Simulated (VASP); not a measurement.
# Ti4W (I4/mmm) in VASP: relaxation of cell and atoms with PBE

Aim: the relaxation of cell and atoms of Ti4W with PBE.

Everything below comes from runs of VASP 6.6.1. Logs are shortened: lines on timing, memory, paths and dates and some standing lists are left out, and cuts for length are marked.

## (1) The cell of the first run

Symmetry: I4/mmm, No. 139, tetragonal system. Conventional cell: a = 3.099 Å, b = 3.099 Å, c = 15.494 Å, α = 90.00°, β = 90.00°, γ = 90.00°. Within 3.5 Å of Ti (site symmetry 4mm) lie 13 Ti at 2.68 to 3.10 Å and 1 W at 3.10 Å. Ti (site symmetry 4mm) has 10 Ti at 2.68 to 3.10 Å and 4 W at 2.68 Å within 3.5 Å. W (site symmetry 4/mmm) has 10 Ti at 2.68 to 3.10 Å and 4 W at 3.10 Å within 3.5 Å.

## (2) Relaxation of cell and atoms, PBE

INCAR reads:

```
PREC = Accurate ; ENCUT = 550
EDIFF = 1E-7 ; ISMEAR = 0
SIGMA = 0.1 ; LREAL = F
LASPH = T ; NELM = 120
ALGO = Normal ; ISIF = 3
LWAVE = F ; LCHARG = F
GGA = PE ; IBRION = 2
NSW = 90 ; EDIFFG = -0.04
GGA_COMPAT = F ; NELMIN = 4
KPAR = 8
```

KPOINTS reads:

```
Automatic mesh
0
Gamma
  8 8 8
```

POSCAR reads:

```
Ti4W
1.0
   -1.5493937600      1.5493937600      7.7469688100
    1.5493937600     -1.5493937600      7.7469688100
    1.5493937600      1.5493937600     -7.7469688100
Ti W
4 1
Direct
    0.8000000000      0.8000000000      0.0000000000
    0.4000000000      0.4000000000      0.0000000000
    0.6000000000      0.6000000000      0.0000000000
    0.2000000000      0.2000000000      0.0000000000
    0.0000000000      0.0000000000      0.0000000000
```

Potentials or basis: VASP PAW PBE potentials, release 64 (Ti_sv, W_sv).

Run with:

```
$ cat potpaw_PBE.64/Ti_sv/POTCAR potpaw_PBE.64/W_sv/POTCAR > POTCAR
$ mpirun -np 8 vasp_std > vasp.out
```

OUTCAR:

```text
PREC = Accurate
   ENCUT = 550
   EDIFF = 1E-7
   ISMEAR = 0
   LREAL = F
   LASPH = T
   NELM = 120
   ISIF = 3
   GGA = PE
   IBRION = 2
   NSW = 90
   EDIFFG = -0.04
   NELMIN = 4

 ion  position               nearest neighbor table
   1  0.800  0.800  0.000-   4 2.68   4 2.68   4 2.68   4 2.68   2 2.68   2 2.68   2 2.68   2 2.68
                             5 3.10
   2  0.400  0.400  0.000-   5 2.68   5 2.68   5 2.68   1 2.68   5 2.68   1 2.68   1 2.68   1 2.68

   3  0.600  0.600  0.000-   4 2.68   4 2.68   4 2.68   5 2.68   4 2.68   5 2.68   5 2.68   5 2.68

   4  0.200  0.200  0.000-   1 2.68   1 2.68   1 2.68   1 2.68   3 2.68   3 2.68   3 2.68   3 2.68
                             5 3.10
   5  0.000  0.000  0.000-   3 2.68   3 2.68   3 2.68   2 2.68   3 2.68   2 2.68   2 2.68   2 2.68
                             1 3.10   4 3.10

  LATTYP: Found a body centered tetragonal cell.
 ALAT       =     3.0987875200
 C/A-ratio  =     5.0000000065

  Lattice vectors:

 A1 = (  -1.5493937600,   1.5493937600,   7.7469688100)
 A2 = (   1.5493937600,  -1.5493937600,   7.7469688100)
 A3 = (   1.5493937600,   1.5493937600,  -7.7469688100)

Analysis of symmetry for initial positions (statically):
=====================================================================
 Subroutine PRICEL returns:
 Original cell was already a primitive cell.

 Routine SETGRP: Setting up the symmetry group for a
 body centered tetragonal supercell.

 Subroutine GETGRP returns: Found 16 space group operations
 (whereof 16 operations were pure point group operations)
 out of a pool of 16 trial point group operations.

The static configuration has the point symmetry D_4h.

Analysis of symmetry for dynamics (positions and initial velocities):
=====================================================================
 Subroutine PRICEL returns:
 Original cell was already a primitive cell.

 Routine SETGRP: Setting up the symmetry group for a
 body centered tetragonal supercell.

 Subroutine GETGRP returns: Found 16 space group operations
 (whereof 16 operations were pure point group operations)
 out of a pool of 16 trial point group operations.

The dynamic configuration has the point symmetry D_4h.

 Subroutine INISYM returns: Found 16 space group operations
 (whereof 16 operations are pure point group operations),
 and found     1 'primitive' translations

----------------------------------------------------------------------------------------

                                     Primitive cell

  volume of cell :      74.3901

  direct lattice vectors                    reciprocal lattice vectors
    -1.549393760  1.549393760  7.746968810     0.000000000  0.322706863  0.064541373
     1.549393760 -1.549393760  7.746968810     0.322706863  0.000000000  0.064541373
[... 93 lines left out ...]
   EDIFFG = -.4E-01   stopping-criterion for IOM
   NSW    =     90    number of steps for IOM
   IBRION =      2    ionic relax: 0-MD 1-quasi-New 2-CG
   NFREE  =      1    steps in history (QN), initial steepest desc. (CG)
   ISIF   =      3    stress and relaxation
   ISYM   =      2    0-nonsym 1-usesym 2-fastsym
   POTIM  = 0.5000    time-step for ionic-motion
   TEBEG  =    0.0;   TEEND  =   0.0 temperature during run
   PSTRESS=    0.0 pullay stress
   NELECT =      62.0000    total number of electrons
   NUPDOWN=      -1.0000    fix difference up-down
   EMIN   =  10.00;   EMAX   =-10.00  energy-range for DOS
   EFERMI =   0.00;   METHOD = LEGACY
   ISMEAR =     0;   SIGMA  =   0.10  broadening in eV -4-tet -1-fermi 0-gaus
   EFERMI_NEDOS =   21; number of points for ismear=-14 and -15
   IALGO  =     38    algorithm
   IMIX   =      4    mixing-type and parameters
     AMIX     =   0.40;   BMIX     =  1.00
     AMIX_MAG =   1.60;   BMIX_MAG =  1.00
  volume/ion in A,a.u.               =      14.88       100.40
  Fermi-wavevector in a.u.,A,eV,Ry     =   1.540637  2.911381 32.294267  2.373562
  Thomas-Fermi vector in A             =   2.646696
   LORBIT       =      0    0 simple, 1 ext, 2 COOP (PROOUT), +10 PAW based schemes
   GGA     = PE    functional components
   LHFCALC =     F    Hartree Fock is set to
   AEXX    =    0.0000 exact exchange contribution
   IVDW    =     0    specifies the selected vdW correction
   LEPSILON=     F    determine dielectric tensor
   LRPA    =     F    only Hartree local field effects (RPA)
 conjugate gradient relaxation of ions
 non-spin polarized calculation
 Gauss-broadening in eV      SIGMA  =   0.10
  energy-cutoff  :      550.00
  volume of cell :       74.39
 maximum number of plane-waves:      2212
 NGX is ok and might be reduce to    64

--------------------------------------- Ionic step        1  -------------------------------------------

 number of electron      61.9999999 magnetization

 Free energy of the ion-electron system (eV)
  ---------------------------------------------------
  ext. energy  EPLUGINS =         0.00000000
  ---------------------------------------------------
  free energy    TOTEN  =       -43.28347690 eV

  energy without entropy =      -43.23343966  energy(sigma->0) =      -43.25845828

 E-fermi :  10.0985     XC(G=0): -12.6058

 val. band max:       10.0880767748   @ k =   0.1250   0.1250   0.0000
 cond. band min:      10.0994415093   @ k =  -0.3750   0.3750   0.1250
 fundamental gap:      0.0113647345
 Fermi energy:        10.0985285771

 k-point     1 :       0.0000    0.0000    0.0000
  band No.  band energies     occupation
      1     -63.0322      2.00000
      2     -46.1094      2.00000
      3     -45.9573      2.00000
      4     -45.8200      2.00000
      5     -45.7621      2.00000
      6     -27.3349      2.00000
[... 1061 lines left out ...]
  FREE ENERGIE OF THE ION-ELECTRON SYSTEM (eV)
  ---------------------------------------------------
  free  energy   TOTEN  =       -43.8052896874 eV

  energy  without entropy=      -43.7484179172  energy(sigma->0) =      -43.77685380

[... ionic steps 4 to 10 ...]

--------------------------------------- Ionic step       11  -------------------------------------------

 number of electron      62.0000002 magnetization

------------------------ aborting loop because EDIFF is reached ----------------------------------------
[... 73 lines left out ...]
--------------------------------------- Ionic step       13  -------------------------------------------

 number of electron      62.0000001 magnetization

 Free energy of the ion-electron system (eV)
  ---------------------------------------------------
  ext. energy  EPLUGINS =         0.00000000
  ---------------------------------------------------
  free energy    TOTEN  =       -43.96651319 eV

  energy without entropy =      -43.92855582  energy(sigma->0) =      -43.94753451

 E-fermi :   8.6517     XC(G=0): -11.9455

 val. band max:        8.6440326637   @ k =   0.3750   0.2500   0.0000
 cond. band min:       8.6531575865   @ k =   0.5000   0.2500   0.0000
 fundamental gap:      0.0091249228
 Fermi energy:         8.6516768259

 k-point     1 :       0.0000    0.0000    0.0000
  band No.  band energies     occupation
      1     -64.5104      2.00000
      2     -47.9735      2.00000
      3     -47.8718      2.00000
      4     -47.6018      2.00000
      5     -47.5887      2.00000
      6     -28.7972      2.00000
[... 983 lines left out ...]
  FREE ENERGIE OF THE ION-ELECTRON SYSTEM (eV)
  ---------------------------------------------------
  free  energy   TOTEN  =       -43.9665131917 eV

  energy  without entropy=      -43.9285558204  energy(sigma->0) =      -43.94753451

 reached required accuracy - stopping structural energy minimisation
```

OSZICAR:

```text
N       E                     dE             d eps       ncg     rms          rms(c)
DAV:   1     0.840372373939E+03    0.84037E+03   -0.32542E+04  4366   0.220E+03
DAV:   2     0.588439886907E+02   -0.78153E+03   -0.76837E+03  4371   0.649E+02
DAV:   3    -0.355470278468E+02   -0.94391E+02   -0.90128E+02  7141   0.189E+02
[... 181 lines left out ...]
DAV:   8    -0.439664923172E+02   -0.83391E-04   -0.17231E-04  6324   0.671E-02    0.207E-02
DAV:   9    -0.439665123036E+02   -0.19986E-04   -0.62072E-05  6911   0.372E-02    0.477E-03
DAV:  10    -0.439665129149E+02   -0.61137E-06   -0.56860E-06  6321   0.162E-02    0.196E-03
DAV:  11    -0.439665131892E+02   -0.27427E-06   -0.81797E-07  5635   0.556E-03    0.542E-04
DAV:  12    -0.439665131917E+02   -0.25411E-08   -0.43408E-08  2858   0.172E-03
  13 F= -.43966513E+02 E0= -.43947535E+02  d E =-.325964E-02
```

It took 32 min on 8 MPI ranks of Intel Xeon Platinum 8259CL at 2.50GHz (Skylake/Cascade Lake), shared host; peak memory 0.75 GiB.

What came out:

```
Free energy                           : -43.9665 eV
Relaxed volume                        : 16.89 Å³/atom
Relaxed cell                          : a = 8.663 Å, b = 8.663 Å, c = 8.663 Å, α = 158.87°, β = 158.87°, γ = 30.06°
Space group after relaxing (to 0.1 Å) : I4/mmm (No. 139)
Energy gained by relaxing             : 136.6 meV/atom
Ionic steps                           : 13
Pressure after relaxing               : 0.3 GPa
Largest force after relaxing          : 0.005 eV/Å
Band gap on the k mesh                : zero (bands 31 and 32 overlap by 1.12 eV)
```

Forces in eV/Å, atoms in the order of the input:
```
Ti   0.000  0.000  0.005
Ti   0.000  0.000  0.003
Ti   0.000  0.000 -0.003
Ti   0.000  0.000 -0.005
W    0.000  0.000  0.000
```

The path:
| step | energy change (eV) | largest force (eV/Å) | pressure (GPa) | volume (Å³) |
| --- | --- | --- | --- | --- |
| 1 | 0.0000 | 0.8096 | 18.94 | 74.39 |
| 2 | 0.0052 | 1.1544 | -14.21 | 94.98 |
| 3 | -0.5218 | 0.9869 | -1.00 | 83.93 |
| 4 | -0.5221 | 0.9828 | -0.62 | 83.70 |
| 5 | -0.5957 | 0.6769 | -0.27 | 83.84 |
| 6 | -0.6498 | 0.2562 | 0.80 | 84.09 |
| 7 | -0.6635 | 0.1827 | -1.10 | 85.38 |
| 8 | -0.6640 | 0.1644 | -1.49 | 85.67 |
| 9 | -0.6737 | 0.1128 | -1.05 | 85.45 |
| 10 | -0.6797 | 0.1601 | -0.33 | 85.12 |
| 11 | -0.6798 | 0.1689 | -0.23 | 85.08 |
| 12 | -0.6815 | 0.1288 | -0.09 | 84.93 |
| 13 | -0.6830 | 0.0049 | 0.34 | 84.45 |

Final structure:
```cif
data_structure
_symmetry_space_group_name_H-M 'P 1'
_symmetry_Int_Tables_number 1
_cell_length_a 8.6626
_cell_length_b 8.6626
_cell_length_c 8.6626
_cell_angle_alpha 158.866
_cell_angle_beta 158.866
_cell_angle_gamma 30.062
_cell_volume 84.45
loop_
_atom_site_label
_atom_site_type_symbol
_atom_site_fract_x
_atom_site_fract_y
_atom_site_fract_z
_atom_site_occupancy
Ti1 Ti 0.80208 0.80208 0.00000 1
Ti2 Ti 0.40973 0.40973 0.00000 1
Ti3 Ti 0.59027 0.59027 0.00000 1
Ti4 Ti 0.19792 0.19792 0.00000 1
W1 W 0.00000 0.00000 0.00000 1
```

Levels at points of the mesh, in eV from the Fermi level:
| k point | band 27 | band 28 | band 29 | band 30 | band 31 | band 32 | band 33 | band 34 |
| --- | --- | --- | --- | --- | --- | --- | --- | --- |
| (0.00, 0.00, 0.00) | -1.59 | 0.44 | 0.44 | 0.48 | 0.52 | 0.68 | 0.94 | 0.94 |
| (0.50, 0.00, 0.00) | -0.88 | -0.86 | -0.13 | -0.09 | 0.26 | 0.28 | 0.76 | 0.97 |
| (0.50, 0.50, 0.00) | -0.93 | -0.90 | -0.84 | -0.77 | -0.39 | -0.25 | 0.67 | 0.68 |
| (0.50, 0.50, 0.50) | -1.19 | -0.65 | 0.43 | 0.43 | 0.71 | 0.80 | 0.80 | 1.62 |

Caveat: spin-orbit coupling is left out, which moves the levels of the heavy elements.
